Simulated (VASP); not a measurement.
# SiC (P6_3mc) in VASP: relaxation of cell and atoms with LDA

Aim: the relaxation of cell and atoms of SiC with LDA.

Program: VASP 6.6.1. These are calculated values, not measurements. Logs are shortened: lines on timing, memory, paths and dates and some standing lists are left out, and cuts for length are marked.

**1. The cell of the first run**

It takes space group P6_3mc (No. 186, hexagonal). The conventional cell has a = 3.076 Å, b = 3.076 Å, c = 10.071 Å, α = 90.00°, β = 90.00°, γ = 120.00°. Si (site symmetry 3m) has 4 C at 1.88 to 1.89 Å within 2.5 Å. Within 2.5 Å of Si (site symmetry 3m) lie 4 C at 1.88 to 1.89 Å. C (site symmetry 3m) has 4 Si at 1.88 to 1.89 Å within 2.5 Å. C (site symmetry 3m) has 4 Si at 1.88 to 1.89 Å within 2.5 Å.

**2. Relaxation of cell and atoms, LDA**

File INCAR:

```
ALGO = Normal
EDIFF = 1E-7
EDIFFG = -5E-4
ENCUT = 600
IBRION = 2
ISIF = 3
ISMEAR = 0
LASPH = True
LCHARG = False
LREAL = False
LWAVE = False
NELM = 60
NSW = 80
PREC = Accurate
SIGMA = 0.01
```

File KPOINTS:

```
k-points
0
Gamma
  12 12 4
```

File POSCAR:

```
SiC
1.0
    3.0756941497      0.0000000000      0.0000000000
   -1.5378470748      2.6636292679      0.0000000000
    0.0000000000      0.0000000000     10.0706464800
Si C
4 4
Direct
    0.6666666700      0.3333333300      0.9378419800
    0.3333333300      0.6666666700      0.4378419800
    0.0000000000      0.0000000000      0.6878943800
    0.0000000000      0.0000000000      0.1878943800
    0.6666666700      0.3333333300      0.7498025900
    0.3333333300      0.6666666700      0.2498025900
    0.0000000000      0.0000000000      0.5004600500
    0.0000000000      0.0000000000      0.0004600500
```

Potentials or basis: VASP PAW LDA potentials, release 64 (Si, C).

Launch:

```
$ cat potpaw_LDA.64/Si/POTCAR potpaw_LDA.64/C/POTCAR > POTCAR
$ mpirun -np 1 vasp_std > vasp.out
```

OUTCAR:

```text
EDIFF = 1E-7
   EDIFFG = -5E-4
   ENCUT = 600
   IBRION = 2
   ISIF = 3
   ISMEAR = 0
   LASPH = True
   LREAL = False
   NELM = 60
   NSW = 80
   PREC = Accurate

 ion  position               nearest neighbor table
   1  0.667  0.333  0.938-   8 1.88   8 1.88   8 1.88   5 1.89   3 3.08   3 3.08   3 3.08   4 3.08
                             4 3.08   4 3.08
   2  0.333  0.667  0.438-   7 1.88   7 1.88   7 1.88   6 1.89   4 3.08   4 3.08   4 3.08   3 3.08
                             3 3.08   3 3.08
   3  0.000  0.000  0.688-   5 1.88   5 1.88   5 1.88   7 1.89   1 3.08   1 3.08   1 3.08   2 3.08
                             2 3.08   2 3.08
   4  0.000  0.000  0.188-   6 1.88   6 1.88   6 1.88   8 1.89   2 3.08   2 3.08   2 3.08   1 3.08
                             1 3.08   1 3.08
   5  0.667  0.333  0.750-   3 1.88   3 1.88   3 1.88   1 1.89
   6  0.333  0.667  0.250-   4 1.88   4 1.88   4 1.88   2 1.89
   7  0.000  0.000  0.500-   2 1.88   2 1.88   2 1.88   3 1.89
   8  0.000  0.000  0.000-   1 1.88   1 1.88   1 1.88   4 1.89

  LATTYP: Found a hexagonal cell.
 ALAT       =     3.0756941497
 C/A-ratio  =     3.2742678530

  Lattice vectors:

 A1 = (   3.0756941497,   0.0000000000,   0.0000000000)
 A2 = (  -1.5378470748,   2.6636292679,   0.0000000000)
 A3 = (   0.0000000000,   0.0000000000,  10.0706464800)

Analysis of symmetry for initial positions (statically):
=====================================================================
 Subroutine PRICEL returns:
 Original cell was already a primitive cell.

 Routine SETGRP: Setting up the symmetry group for a
 hexagonal supercell.

 Subroutine GETGRP returns: Found 12 space group operations
 (whereof  6 operations were pure point group operations)
 out of a pool of 24 trial point group operations.

The static configuration has the point symmetry C_3v.
 The point group associated with its full space group is C_6v.

Analysis of symmetry for dynamics (positions and initial velocities):
=====================================================================
 Subroutine PRICEL returns:
 Original cell was already a primitive cell.

 Routine SETGRP: Setting up the symmetry group for a
 hexagonal supercell.

 Subroutine GETGRP returns: Found 12 space group operations
 (whereof  6 operations were pure point group operations)
 out of a pool of 24 trial point group operations.

The dynamic configuration has the point symmetry C_3v.
 The point group associated with its full space group is C_6v.

 Subroutine INISYM returns: Found 12 space group operations
 (whereof  6 operations are pure point group operations),
 and found     1 'primitive' translations

----------------------------------------------------------------------------------------

                                     Primitive cell

  volume of cell :      82.5039

  direct lattice vectors                    reciprocal lattice vectors
     3.075694150  0.000000000  0.000000000     0.325129857  0.187713811  0.000000000
    -1.537847075  2.663629268  0.000000000     0.000000000  0.375427621  0.000000000
     0.000000000  0.000000000 10.070646480     0.000000000  0.000000000  0.099298491

  length of vectors
     3.075694150  3.075694150 10.070646480     0.375427621  0.375427621  0.099298491

  position of ions in fractional coordinates (direct lattice)
     0.666666670  0.333333330  0.937841980
     0.333333330  0.666666670  0.437841980
     0.000000000  0.000000000  0.687894380
     0.000000000  0.000000000  0.187894380
     0.666666670  0.333333330  0.749802590
     0.333333330  0.666666670  0.249802590
     0.000000000  0.000000000  0.500460050
     0.000000000  0.000000000  0.000460050

  ion indices of the primitive-cell ions
   primitive index   ion index
                 1           1
                 2           2
                 3           3
                 4           4
                 5           5
                 6           6
                 7           7
                 8           8

----------------------------------------------------------------------------------------

 KPOINTS: k-points

Automatic generation of k-mesh.
 Grid dimensions read from file:
 generate k-points for:   12   12    4

 Generating k-lattice:

  Cartesian coordinates                     Fractional coordinates (reciprocal lattice)
     0.027094155  0.015642818  0.000000000     0.083333333  0.000000000  0.000000000
     0.000000000  0.031285635  0.000000000     0.000000000  0.083333333  0.000000000
     0.000000000  0.000000000  0.024824623     0.000000000  0.000000000  0.250000000

  Length of vectors
     0.031285635  0.031285635  0.024824623

  Shift w.r.t. Gamma in fractional coordinates (k-lattice)
     0.000000000  0.000000000  0.000000000

 Subroutine IBZKPT returns following result:
 ===========================================

 Found     57 irreducible k-points:

 Following reciprocal coordinates:
            Coordinates               Weight
  0.000000  0.000000  0.000000      1.000000
  0.083333 -0.000000  0.000000      6.000000
  0.166667 -0.000000  0.000000      6.000000
  0.250000  0.000000  0.000000      6.000000
  0.333333  0.000000  0.000000      6.000000
  0.416667  0.000000  0.000000      6.000000
[... 16 lines left out ...]
  0.250000  0.000000  0.250000     12.000000
  0.333333  0.000000  0.250000     12.000000
 [... further k-points ...]
   k-points           NKPTS =     57   k-points in BZ     NKDIM =     57   number of bands    NBANDS=     21
   number of dos      NEDOS =    301   number of ions     NIONS =      8
   total plane-waves  NPLWV =  62720
   dimension x,y,z NGX =    28 NGY =   28 NGZ =   80
   dimension x,y,z NGXF=    56 NGYF=   56 NGZF=  160
   ions per type =               4   4
   NGX,Y,Z   is equivalent  to a cutoff of  15.13, 15.13, 13.21 a.u.
   NGXF,Y,Z  is equivalent  to a cutoff of  30.27, 30.27, 26.41 a.u.
 SYSTEM =  unknown system
   PREC   = accura    normal or accurate (medium, high low for compatibility)
   ISTART =      0    job   : 0-new  1-cont  2-samecut
   ICHARG =      2    charge: 1-file 2-atom 10-const
   ISPIN  =      1    spin polarized calculation?
   LNONCOLLINEAR =      F non collinear calculations
   LSORBIT =      F    spin-orbit coupling
   LASPH  =      T    aspherical Exc in radial PAW
   ENCUT  =  600.0 eV  44.10 Ry    6.64 a.u.   6.14  6.14 20.11*2*pi/ulx,y,z
   NELM   =     60;   NELMIN=  2; NELMDL= -5     # of ELM steps
   EDIFF  = 0.1E-06   stopping-criterion for ELM
   LREAL  =      F    real-space projection
   EDIFFG = -.5E-03   stopping-criterion for IOM
   NSW    =     80    number of steps for IOM
   IBRION =      2    ionic relax: 0-MD 1-quasi-New 2-CG
   NFREE  =      1    steps in history (QN), initial steepest desc. (CG)
   ISIF   =      3    stress and relaxation
   ISYM   =      2    0-nonsym 1-usesym 2-fastsym
   POTIM  = 0.5000    time-step for ionic-motion
   TEBEG  =    0.0;   TEEND  =   0.0 temperature during run
   PSTRESS=    0.0 pullay stress
   NELECT =      32.0000    total number of electrons
   NUPDOWN=      -1.0000    fix difference up-down
   EMIN   =  10.00;   EMAX   =-10.00  energy-range for DOS
   EFERMI =   0.00;   METHOD = LEGACY
   ISMEAR =     0;   SIGMA  =   0.01  broadening in eV -4-tet -1-fermi 0-gaus
   EFERMI_NEDOS =   21; number of points for ismear=-14 and -15
   IALGO  =     38    algorithm
   IMIX   =      4    mixing-type and parameters
     AMIX     =   0.40;   BMIX     =  1.00
     AMIX_MAG =   1.60;   BMIX_MAG =  1.00
  volume/ion in A,a.u.               =      10.31        69.60
  Fermi-wavevector in a.u.,A,eV,Ry     =   1.193897  2.256138 19.393597  1.425389
  Thomas-Fermi vector in A             =   2.329900
   LORBIT       =      0    0 simple, 1 ext, 2 COOP (PROOUT), +10 PAW based schemes
   GGA     = CA    functional components
   LHFCALC =     F    Hartree Fock is set to
   AEXX    =    0.0000 exact exchange contribution
   IVDW    =     0    specifies the selected vdW correction
   LEPSILON=     F    determine dielectric tensor
   LRPA    =     F    only Hartree local field effects (RPA)
 conjugate gradient relaxation of ions
 non-spin polarized calculation
 Gauss-broadening in eV      SIGMA  =   0.01
  energy-cutoff  :      600.00
  volume of cell :       82.50
 maximum number of plane-waves:      2790
 NGX is ok and might be reduce to    28

--------------------------------------- Ionic step        1  -------------------------------------------

 number of electron      32.0000002 magnetization

 Free energy of the ion-electron system (eV)
  ---------------------------------------------------
  ext. energy  EPLUGINS =         0.00000000
  ---------------------------------------------------
  free energy    TOTEN  =       -66.57612830 eV

  energy without entropy =      -66.57612830  energy(sigma->0) =      -66.57612830

------------------------ aborting loop because EDIFF is reached ----------------------------------------

  FORCE on cell =-STRESS in cart. coord.  units (eV):
  Direction    XX          YY          ZZ          XY          YZ          ZX
  --------------------------------------------------------------------------------------
  -------------------------------------------------------------------------------------
  Total       -1.8275888     -1.8275888     -1.8492386     -0.0000000      0.0000000      0.0000000
  in kB      -35.4907194    -35.4907194    -35.9111463     -0.0000000      0.0000000      0.0000000
  external PRESSURE =     -35.6308617 kB  Pullay stress =       0.0000000 kB
[... 279 lines left out ...]
  energy  without entropy=      -66.5909221400  energy(sigma->0) =      -66.59092214

--------------------------------------- Ionic step        8  -------------------------------------------

 number of electron      32.0000002 magnetization

 Free energy of the ion-electron system (eV)
  ---------------------------------------------------
  ext. energy  EPLUGINS =         0.00000000
  ---------------------------------------------------
  free energy    TOTEN  =       -66.59092225 eV

  energy without entropy =      -66.59092225  energy(sigma->0) =      -66.59092225

 E-fermi :   8.4583     XC(G=0): -11.6355

 val. band max:        8.3480653448   @ k =   0.0000   0.0000   0.0000
 cond. band min:      10.5210252410   @ k =   0.5000   0.0000   0.0000
 fundamental gap:      2.1729598961
 Fermi energy:         8.4583196921

 k-point     1 :       0.0000    0.0000    0.0000
  band No.  band energies     occupation
      1      -7.1954      2.00000
      2      -5.9942      2.00000
      3      -5.9579      2.00000
      4      -3.5056      2.00000
      5      -0.3891      2.00000
      6       3.9553      2.00000
[... 550 lines left out ...]
      5       1.0312      2.00000
      6       1.5724      2.00000
[... 13 lines left out ...]
     20      13.7706      0.00000
     21      14.1006      0.00000

 [... further k-points ...]

------------------------ aborting loop because EDIFF is reached ----------------------------------------

  FORCE on cell =-STRESS in cart. coord.  units (eV):
  Direction    XX          YY          ZZ          XY          YZ          ZX
  --------------------------------------------------------------------------------------
  -------------------------------------------------------------------------------------
  Total        0.0007307      0.0007307     -0.0020052      0.0000000      0.0000000     -0.0000000
  in kB        0.0144187      0.0144187     -0.0395699      0.0000000      0.0000000     -0.0000000
  external PRESSURE =      -0.0035775 kB  Pullay stress =       0.0000000 kB
[... 23 lines left out ...]
  FREE ENERGIE OF THE ION-ELECTRON SYSTEM (eV)
  ---------------------------------------------------
  free  energy   TOTEN  =       -66.5909222458 eV

  energy  without entropy=      -66.5909222458  energy(sigma->0) =      -66.59092225

 reached required accuracy - stopping structural energy minimisation
```

Run time: 6.1 min. Hardware: 1 thread of Intel Xeon Platinum 8488C (Sapphire Rapids), shared host; peak memory 0.25 GiB.

Results:

```yaml
Free_energy: -66.5909 eV
Relaxed_volume: 10.15 Å³/atom
Relaxed_cell: a = 3.059 Å, b = 3.059 Å, c = 10.016 Å, α = 90.00°, β = 90.00°, γ = 120.00°
Space_group_after_relaxing_to_0.1_Å: P6_3mc (No. 186)
Energy_gained_by_relaxing: 1.8 meV/atom
Ionic_steps: 8
Pressure_after_relaxing: 0.0 GPa
Band_gap_on_the_k_mesh: 2.17 eV (least direct gap 3.30 eV)
```

The path:
```
step  energy change (eV)  largest force (eV/Å)  pressure (GPa)  volume (Å³)
   1              0.0000                0.0045           -3.56        82.50
   2              0.0028                0.0135            4.10        79.80
   3             -0.0148                0.0040           -0.01        81.20
   4             -0.0148                0.0042            0.06        81.17
   5             -0.0148                0.0044           -0.05        81.21
   6             -0.0148                0.0013            0.00        81.19
   7             -0.0148                0.0012            0.00        81.19
   8             -0.0148                0.0005            0.00        81.19
```

Final structure:
```cif
data_structure
_symmetry_space_group_name_H-M 'P 1'
_symmetry_Int_Tables_number 1
_cell_length_a 3.0595
_cell_length_b 3.0595
_cell_length_c 10.0158
_cell_angle_alpha 90.000
_cell_angle_beta 90.000
_cell_angle_gamma 120.000
_cell_volume 81.19
loop_
_atom_site_label
_atom_site_type_symbol
_atom_site_fract_x
_atom_site_fract_y
_atom_site_fract_z
_atom_site_occupancy
Si1 Si 0.66667 0.33333 0.93784 1
Si2 Si 0.33333 0.66667 0.43784 1
Si3 Si 0.00000 0.00000 0.68790 1
Si4 Si 0.00000 0.00000 0.18790 1
C1 C 0.66667 0.33333 0.74981 1
C2 C 0.33333 0.66667 0.24981 1
C3 C 0.00000 0.00000 0.50045 1
C4 C 0.00000 0.00000 0.00045 1
```

Levels at points of the mesh, in eV from the valence-band top:
```csv
k point,band 14,band 15,band 16,band 17,band 18,band 19
"(0.00, 0.00, 0.00)",-0.05,0.00,0.00,5.21,5.78,6.42
"(0.50, 0.00, 0.00)",-2.24,-1.59,-1.13,2.17,2.30,4.18
"(0.00, 0.00, 0.50)",-0.21,-0.21,-0.21,5.42,5.42,6.90
"(0.50, 0.00, 0.50)",-2.53,-1.57,-1.57,2.58,2.58,4.17
```

A k mesh can miss the band edges.
